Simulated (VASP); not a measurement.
NbAl2B3, 6 atoms in the cell. The structure is hexagonal, space group P6/mmm (No. 191). The conventional cell has a = 3.677 Å, b = 3.677 Å, c = 6.103 Å, α = 90.00°, β = 90.00°, γ = 120.00°. Al (site symmetry -6m2) has 3 Al at 2.12 Å and 3 Nb at 2.12 Å within 2.8 Å. Within 2.8 Å of Nb (site symmetry 6/mmm) lie 6 Al at 2.12 Å. Within 2.8 Å of B (site symmetry -6m2) lie 6 B at 2.12 Å. Within 2.8 Å of B (site symmetry 6/mmm) lie 6 B at 2.12 Å. The cell was generated, and may not be a known phase.

| Property | Result |
| --- | --- |
| Program | VASP 6.6.1 |
| Task | single point |
| Functional | PBE |
| Potentials or basis | VASP PAW PBE potentials, release 64 (Al, Nb_sv, B) |
| Cutoff | 520 eV |
| k mesh | 6 × 6 × 4 |
| Occupations | gaussian, width 0.1 eV |
| Spin | no spin polarisation |
| Dipole correction | no |
| Further INCAR settings | ALGO = Normal; EDIFF = 1e-07; NBANDS = 23 |

Potentials or basis: VASP PAW PBE potentials, release 64 (Al, Nb_sv, B).

The run is started by

```console
$ cat potpaw_PBE.64/Al/POTCAR potpaw_PBE.64/Nb_sv/POTCAR potpaw_PBE.64/B/POTCAR > POTCAR
$ mpirun -np 1 vasp_std > vasp.out
```

Hardware: 1 thread of Intel Xeon 8259CL, on a shared host.

Task: Estimate the wall time of this run.

Result: It took 81 s on 1 thread of Intel Xeon 8259CL (shared host), peak memory 0.2 GiB. Counts: scf iterations 17, k points 21.
